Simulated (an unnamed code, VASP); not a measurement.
One calculation of Na4BI, two programs

File INCAR:

```
PREC = Accurate ; ENCUT = 520
EDIFF = 1E-6 ; ISMEAR = 0
SIGMA = 0.1 ; LREAL = F
LASPH = T ; NELM = 100
ALGO = Normal ; ISIF = 2
LWAVE = F ; LCHARG = F
GGA = PE ; NBANDS = 28
```

KPOINTS

```
regular mesh
0
Gamma
  4 4 4
```

Contents of POSCAR:

```
Na4BI
1.0
   -3.3404758500      3.3760448000      3.5416319400
    3.3404758500     -3.3760448000      3.5416319400
    3.3404758500      3.3760448000     -3.5416319400
Na B I
4 1 1
Direct
    0.4962757400      0.1967492200      0.2995265200
    0.1027773000      0.8032507800      0.2995265200
    0.8972227000      0.1967492200      0.7004734800
    0.5037242600      0.8032507800      0.7004734800
    0.0000000000      0.0000000000      0.0000000000
    0.5000000000      0.5000000000      0.0000000000
```

Input for the unnamed code:

```yaml
crystal:
  lattice:
    - [-3.34047585, 3.3760448, 3.54163194]
    - [3.34047585, -3.3760448, 3.54163194]
    - [3.34047585, 3.3760448, -3.54163194]
  atoms:
    - { symbol: Na, position: [0.49627574, 0.19674922, 0.29952652] }
    - { symbol: Na, position: [0.1027773, 0.80325078, 0.29952652] }
    - { symbol: Na, position: [0.8972227, 0.19674922, 0.70047348] }
    - { symbol: Na, position: [0.50372426, 0.80325078, 0.70047348] }
    - { symbol: B, position: [0.0, 0.0, 0.0] }
    - { symbol: I, position: [0.5, 0.5, 0.0] }
basis:
  ecutwfc: 420
kpoints:
  mp_grid: { grid: [4, 4, 4] }
hamiltonian:
  xc: pbe
scf:
  occupations: { method: gaussian, width: 0.1 }
  lower_state_search: "off"
output:
  forces: true
  stress: true
  eigenvalues: true
```

Alike in both runs: task single point; functional PBE; k mesh 4 × 4 × 4; occupations gaussian, width 0.1 eV; no spin polarisation.

```csv
,VASP,unnamed code
version,VASP 6.6.1,unnamed code
potentials or method,"VASP PAW PBE potentials, release 64 (Na_pv, B, I)","scalar-relativistic, plane waves, PAW"
plane-wave cutoff (eV),520,420
valence electrons in the cell,38,56
```

VASP gave:

* gap on the k mesh at the Fermi level (eV): none
* pressure (GPa): 4.6
* traceless stress, the component that is largest in VASP (GPa): -5.36
* rms of the force components (eV/Å): 0.319

Task: Which values does the unnamed code return?

Result: gap on the k mesh at the Fermi level (eV): none; pressure (GPa): 4.6; traceless stress, the component that is largest in VASP (GPa): -5.32; rms of the force components (eV/Å): 0.317.

Atom by atom the forces differ by 0.003 eV/Å (rms over components). A gap of «none» marks a metal or a gap that the smearing closes. VASP's potentials hold 38 valence electrons a cell and the unnamed code's 56, so a difference there can come from the potentials and not from the codes.

Neither program's run includes spin-orbit coupling.

Time and hardware:

- unnamed code: 3.1 s of wall time on 1 thread of an Intel Xeon Platinum 8488C (Sapphire Rapids), started by `dft run input.yaml --threads 1 --pin off --max-ram 2560MiB --backend cpu --events-out ev --progress --plain --runs-dir out`.

Each run was timed once on a host shared with other jobs, which can slow it. A time includes anything else that the run computed. The unnamed code was a development build.
